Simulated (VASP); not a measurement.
# CoGe2Rh2 (I4/mmm) in VASP: single point with PBE

Aim: the single point of CoGe2Rh2 with PBE.

All numbers are computed with VASP 6.6.1; they aren't measurements. Logs are shortened: lines on timing, memory, paths and dates and some standing lists are left out, and cuts for length are marked.

**1. The cell of the first run**

Symmetry: I4/mmm, No. 139, tetragonal system. Conventional cell: a = 3.908 Å, b = 3.908 Å, c = 9.182 Å, α = 90.00°, β = 90.00°, γ = 90.00°. Within 4.0 Å of Co (site symmetry 4/mmm) lie 10 Ge at 2.99 to 3.44 Å and 8 Rh at 3.01 Å and 4 Co at 3.91 Å. Within 3.0 Å of Ge (site symmetry 4mm) lie 4 Rh at 2.27 Å and 1 Ge at 2.30 Å and 4 Co at 2.99 Å. Rh (site symmetry -4m2) has 4 Ge at 2.27 Å and 4 Rh at 2.76 Å and 4 Co at 3.01 Å within 3.1 Å.

**2. Single point, PBE**

The input, INCAR:

```
  PREC = Accurate
  ENCUT = 520
  EDIFF = 1E-6
  ISMEAR = -1
  SIGMA = 0.0191
  LREAL = F
  LASPH = T
  NELM = 80
  ALGO = Normal
  ISIF = 2
  LWAVE = F
  LCHARG = F
  GGA = PE
  NBANDS = 42
```

The input, KPOINTS:

```
Automatic mesh
0
Gamma
  9 9 9
```

The input, POSCAR:

```
CoGe2Rh2
1.0
    0.0000000000      3.9076680000      0.0000000000
    3.9076680000      0.0000000000      0.0000000000
    1.9538340000      1.9538340000     -4.5910210000
Co Ge Rh
1 2 2
Direct
    0.0000000000      0.0000000000      0.0000000000
    0.3750000000      0.3750000000      0.2500000000
    0.6250000000      0.6250000000      0.7500000000
    0.7500000000      0.2500000000      0.5000000000
    0.2500000000      0.7500000000      0.5000000000
```

Potentials or basis: VASP PAW PBE potentials, release 64 (Co, Ge_d, Rh_pv).

The run is started by

```bash
> cat potpaw_PBE.64/Co/POTCAR potpaw_PBE.64/Ge_d/POTCAR potpaw_PBE.64/Rh_pv/POTCAR > POTCAR
> mpirun -np 1 vasp_std > vasp.out
```

OUTCAR:

```text
PREC = Accurate
   ENCUT = 520
   EDIFF = 1E-6
   ISMEAR = -1
   LREAL = F
   LASPH = T
   NELM = 80
   ISIF = 2
   GGA = PE

 ion  position               nearest neighbor table
   1  0.000  0.000  0.000-   3 2.99   3 2.99   3 2.99   2 2.99   3 2.99   2 2.99   2 2.99   2 2.99
                             5 3.01   4 3.01   5 3.01   4 3.01   4 3.01   5 3.01   5 3.01   4 3.01
   2  0.375  0.375  0.250-   4 2.27   5 2.27   5 2.27   4 2.27   3 2.30   1 2.99   1 2.99   1 2.99
                             1 2.99
   3  0.625  0.625  0.750-   5 2.27   4 2.27   4 2.27   5 2.27   2 2.30   1 2.99   1 2.99   1 2.99
                             1 2.99
   4  0.750  0.250  0.500-   2 2.27   2 2.27   3 2.27   3 2.27   5 2.76   5 2.76   5 2.76   5 2.76
                             1 3.01   1 3.01   1 3.01   1 3.01
   5  0.250  0.750  0.500-   2 2.27   2 2.27   3 2.27   3 2.27   4 2.76   4 2.76   4 2.76   4 2.76
                             1 3.01   1 3.01   1 3.01   1 3.01

  LATTYP: Found a body centered tetragonal cell.
 ALAT       =     3.9076680000
 C/A-ratio  =     2.3497497740

  Lattice vectors:

 A1 = (  -1.9538340000,   1.9538340000,   4.5910210000)
 A2 = (   1.9538340000,  -1.9538340000,   4.5910210000)
 A3 = (   1.9538340000,   1.9538340000,  -4.5910210000)

Analysis of symmetry for initial positions (statically):
=====================================================================
 Subroutine PRICEL returns:
 Original cell was already a primitive cell.

 Routine SETGRP: Setting up the symmetry group for a
 body centered tetragonal supercell.

 Subroutine GETGRP returns: Found 16 space group operations
 (whereof 16 operations were pure point group operations)
 out of a pool of 16 trial point group operations.

The static configuration has the point symmetry D_4h.

Analysis of symmetry for dynamics (positions and initial velocities):
=====================================================================
 Subroutine PRICEL returns:
 Original cell was already a primitive cell.

 Routine SETGRP: Setting up the symmetry group for a
 body centered tetragonal supercell.

 Subroutine GETGRP returns: Found 16 space group operations
 (whereof 16 operations were pure point group operations)
 out of a pool of 16 trial point group operations.

The dynamic configuration has the point symmetry D_4h.

 Subroutine INISYM returns: Found 16 space group operations
 (whereof 16 operations are pure point group operations),
 and found     1 'primitive' translations

----------------------------------------------------------------------------------------

                                     Primitive cell

  volume of cell :      70.1043

  direct lattice vectors                    reciprocal lattice vectors
     0.000000000  3.907668000  0.000000000     0.000000000  0.255907104  0.108908236
     3.907668000  0.000000000  0.000000000     0.255907104  0.000000000  0.108908236
     1.953834000  1.953834000 -4.591021000     0.000000000  0.000000000 -0.217816473

  length of vectors
     3.907668000  3.907668000  5.358396068     0.278117690  0.278117690  0.217816473

  position of ions in fractional coordinates (direct lattice)
     0.000000000  0.000000000  0.000000000
     0.375000000  0.375000000  0.250000000
     0.625000000  0.625000000  0.750000000
     0.750000000  0.250000000  0.500000000
     0.250000000  0.750000000  0.500000000

  ion indices of the primitive-cell ions
   primitive index   ion index
                 1           1
                 2           2
                 3           3
                 4           4
                 5           5

----------------------------------------------------------------------------------------

 KPOINTS: Automatic mesh

Automatic generation of k-mesh.
 Grid dimensions read from file:
 generate k-points for:    9    9    9

 Generating k-lattice:

  Cartesian coordinates                     Fractional coordinates (reciprocal lattice)
     0.000000000  0.028434123  0.012100915     0.111111111  0.000000000  0.000000000
     0.028434123  0.000000000  0.012100915     0.000000000  0.111111111  0.000000000
     0.000000000  0.000000000 -0.024201830     0.000000000  0.000000000  0.111111111

  Length of vectors
     0.030901966  0.030901966  0.024201830

  Shift w.r.t. Gamma in fractional coordinates (k-lattice)
     0.000000000  0.000000000  0.000000000

 Subroutine IBZKPT returns following result:
 ===========================================

 Found     75 irreducible k-points:

 Following reciprocal coordinates:
            Coordinates               Weight
  0.000000  0.000000  0.000000      1.000000
  0.111111  0.000000 -0.000000      8.000000
  0.222222  0.000000 -0.000000      8.000000
  0.333333  0.000000 -0.000000      8.000000
  0.444444  0.000000 -0.000000      8.000000
  0.111111  0.111111 -0.000000      8.000000
[... 16 lines left out ...]
 -0.333333  0.333333  0.000000      4.000000
  0.444444  0.444444 -0.000000      8.000000
 [... further k-points ...]
   k-points           NKPTS =     75   k-points in BZ     NKDIM =     75   number of bands    NBANDS=     42
   number of dos      NEDOS =    301   number of ions     NIONS =      5
   total plane-waves  NPLWV =  36000
   dimension x,y,z NGX =    30 NGY =   30 NGZ =   40
   dimension x,y,z NGXF=    60 NGYF=   60 NGZF=   80
   ions per type =               1   2   2
   NGX,Y,Z   is equivalent  to a cutoff of  12.76, 12.76, 12.41 a.u.
   NGXF,Y,Z  is equivalent  to a cutoff of  25.53, 25.53, 24.82 a.u.
 SYSTEM =  unknown system
   PREC   = accura    normal or accurate (medium, high low for compatibility)
   ISTART =      0    job   : 0-new  1-cont  2-samecut
   ICHARG =      2    charge: 1-file 2-atom 10-const
   ISPIN  =      1    spin polarized calculation?
   LNONCOLLINEAR =      F non collinear calculations
   LSORBIT =      F    spin-orbit coupling
   LASPH  =      T    aspherical Exc in radial PAW
   ENCUT  =  520.0 eV  38.22 Ry    6.18 a.u.   7.27  7.27  9.96*2*pi/ulx,y,z
   NELM   =     80;   NELMIN=  2; NELMDL= -5     # of ELM steps
   EDIFF  = 0.1E-05   stopping-criterion for ELM
   LREAL  =      F    real-space projection
   EDIFFG = 0.1E-04   stopping-criterion for IOM
   NSW    =      0    number of steps for IOM
   IBRION =     -1    ionic relax: 0-MD 1-quasi-New 2-CG
   NFREE  =      0    steps in history (QN), initial steepest desc. (CG)
   ISIF   =      2    stress and relaxation
   ISYM   =      2    0-nonsym 1-usesym 2-fastsym
   POTIM  = 0.5000    time-step for ionic-motion
   TEBEG  =    0.0;   TEEND  =   0.0 temperature during run
   PSTRESS=    0.0 pullay stress
   NELECT =      67.0000    total number of electrons
   NUPDOWN=      -1.0000    fix difference up-down
   EMIN   =  10.00;   EMAX   =-10.00  energy-range for DOS
   EFERMI =   0.00;   METHOD = LEGACY
   ISMEAR =    -1;   SIGMA  =   0.02  broadening in eV -4-tet -1-fermi 0-gaus
   EFERMI_NEDOS =   21; number of points for ismear=-14 and -15
   IALGO  =     38    algorithm
   IMIX   =      4    mixing-type and parameters
     AMIX     =   0.40;   BMIX     =  1.00
     AMIX_MAG =   1.60;   BMIX_MAG =  1.00
  volume/ion in A,a.u.               =      14.02        94.62
  Fermi-wavevector in a.u.,A,eV,Ry     =   1.612569  3.047313 35.380289  2.600378
  Thomas-Fermi vector in A             =   2.707778
   LORBIT       =      0    0 simple, 1 ext, 2 COOP (PROOUT), +10 PAW based schemes
   GGA     = PE    functional components
   LHFCALC =     F    Hartree Fock is set to
   AEXX    =    0.0000 exact exchange contribution
   IVDW    =     0    specifies the selected vdW correction
   LEPSILON=     F    determine dielectric tensor
   LRPA    =     F    only Hartree local field effects (RPA)
 non-spin polarized calculation
  energy-cutoff  :      520.00
  volume of cell :       70.10
 maximum number of plane-waves:      1901
 NGX is ok and might be reduce to    30
   NGX = 15   NGY = 15   NGZ = 19

 number of electron      67.0000025 magnetization

 Free energy of the ion-electron system (eV)
  ---------------------------------------------------
  ext. energy  EPLUGINS =         0.00000000
  ---------------------------------------------------
  free energy    TOTEN  =       -28.81186489 eV

  energy without entropy =      -28.79576470  energy(sigma->0) =      -28.80381480

 E-fermi :   9.8890     XC(G=0): -12.9100

 val. band max:        9.8875495560   @ k =   0.3333   0.2222  -0.0000
 cond. band min:       9.8910946593   @ k =   0.2222   0.2222   0.1111
 fundamental gap:      0.0035451033
 Fermi energy:         9.8890062668

 k-point     1 :       0.0000    0.0000    0.0000
  band No.  band energies     occupation
      1     -36.9951      2.00000
      2     -36.9951      2.00000
      3     -36.7013      2.00000
      4     -36.7013      2.00000
      5     -36.5914      2.00000
      6     -36.5223      2.00000
[... 34 lines left out ...]
     41      17.2064      0.00000
     42      18.1718      0.00000

 k-point     2 :       0.1111    0.0000   -0.0000
  band No.  band energies     occupation
      1     -36.9872      2.00000
      2     -36.9864      2.00000
      3     -36.7112      2.00000
      4     -36.7103      2.00000
      5     -36.5891      2.00000
      6     -36.5241      2.00000
[... 34 lines left out ...]
     41      17.4215      0.00000
     42      18.6438      0.00000

 k-point     3 :       0.2222    0.0000   -0.0000
  band No.  band energies     occupation
      1     -36.9641      2.00000
      2     -36.9613      2.00000
      3     -36.7392      2.00000
      4     -36.7362      2.00000
      5     -36.5826      2.00000
      6     -36.5297      2.00000
[... 34 lines left out ...]
     41      17.5865      0.00000
     42      17.7985      0.00000

 k-point     4 :       0.3333    0.0000   -0.0000
  band No.  band energies     occupation
      1     -36.9278      2.00000
      2     -36.9226      2.00000
      3     -36.7811      2.00000
      4     -36.7757      2.00000
      5     -36.5729      2.00000
      6     -36.5383      2.00000
[... 844 lines left out ...]
     41      18.0290      0.00000
     42      19.2755      0.00000

 k-point    23 :      -0.3333    0.3333    0.0000
  band No.  band energies     occupation
      1     -37.0266      2.00000
      2     -36.9545      2.00000
      3     -36.7538      2.00000
      4     -36.6792      2.00000
      5     -36.5628      2.00000
      6     -36.5458      2.00000
[... 34 lines left out ...]
     41      18.6250      0.00000
     42      19.5446      0.00000

 k-point    24 :       0.4444    0.4444   -0.0000
  band No.  band energies     occupation
      1     -37.0359      2.00000
      2     -37.0271      2.00000
      3     -36.6817      2.00000
      4     -36.6727      2.00000
      5     -36.5547      2.00000
      6     -36.5523      2.00000
[... 34 lines left out ...]
     41      17.3698      0.00000
     42      18.6895      0.00000

 [... further k-points ...]
[... 5 lines left out ...]
  --------------------------------------------------------------------------------------
  -------------------------------------------------------------------------------------
  Total       14.1409213     14.1409213     14.5757670      0.0000000     -0.0000000      0.0000000
  in kB      323.1794165    323.1794165    333.1174665      0.0000000     -0.0000000      0.0000000
  external PRESSURE =     326.4920998 kB  Pullay stress =       0.0000000 kB

 VOLUME and BASIS-vectors are now :
 -----------------------------------------------------------------------------
  energy-cutoff  :      520.00
  volume of cell :       70.10
      direct lattice vectors                 reciprocal lattice vectors
     0.000000000  3.907668000  0.000000000     0.000000000  0.255907104  0.108908236
     3.907668000  0.000000000  0.000000000     0.255907104  0.000000000  0.108908236
     1.953834000  1.953834000 -4.591021000     0.000000000  0.000000000 -0.217816473

 POSITION                                       TOTAL-FORCE (eV/Angst)
 -----------------------------------------------------------------------------------
      0.00000      0.00000      0.00000         0.000000      0.000000     -0.000000
      1.95383      1.95383     -1.14776        -0.000000     -0.000000      3.087438
      3.90767      3.90767     -3.44327         0.000000      0.000000     -3.087438
      1.95383      3.90767     -2.29551         0.000000     -0.000000     -0.000000
      3.90767      1.95383     -2.29551        -0.000000      0.000000     -0.000000
 -----------------------------------------------------------------------------------
    total drift:                                0.000000     -0.000000      0.000000

  FREE ENERGIE OF THE ION-ELECTRON SYSTEM (eV)
  ---------------------------------------------------
  free  energy   TOTEN  =       -28.8118648857 eV

  energy  without entropy=      -28.7957647045  energy(sigma->0) =      -28.80381480
```

Run time: 5.7 min. Hardware: 1 thread of AMD EPYC 7R43 (Zen 3), shared host; peak memory 0.28 GiB.

Results:

- Free energy: -28.8119 eV
- Pressure: 32.6 GPa
- Largest force: 3.087 eV/Å
- Band gap on the k mesh: zero (an odd number of electrons rules out a gap without spin polarisation)

Forces on the atoms (eV/Å):
```
Co   0.000  0.000  0.000
Ge   0.000  0.000  3.087
Ge   0.000  0.000 -3.087
Rh   0.000  0.000  0.000
Rh   0.000  0.000  0.000
```

Caveat: the cell stands under pressure; the run has no spin polarisation; forces of over 1 eV/Å act on the atoms, so gaps and moduli don't describe the material at rest. Spin polarisation is off, so any magnetic state and its effect on volume and gap are missing.
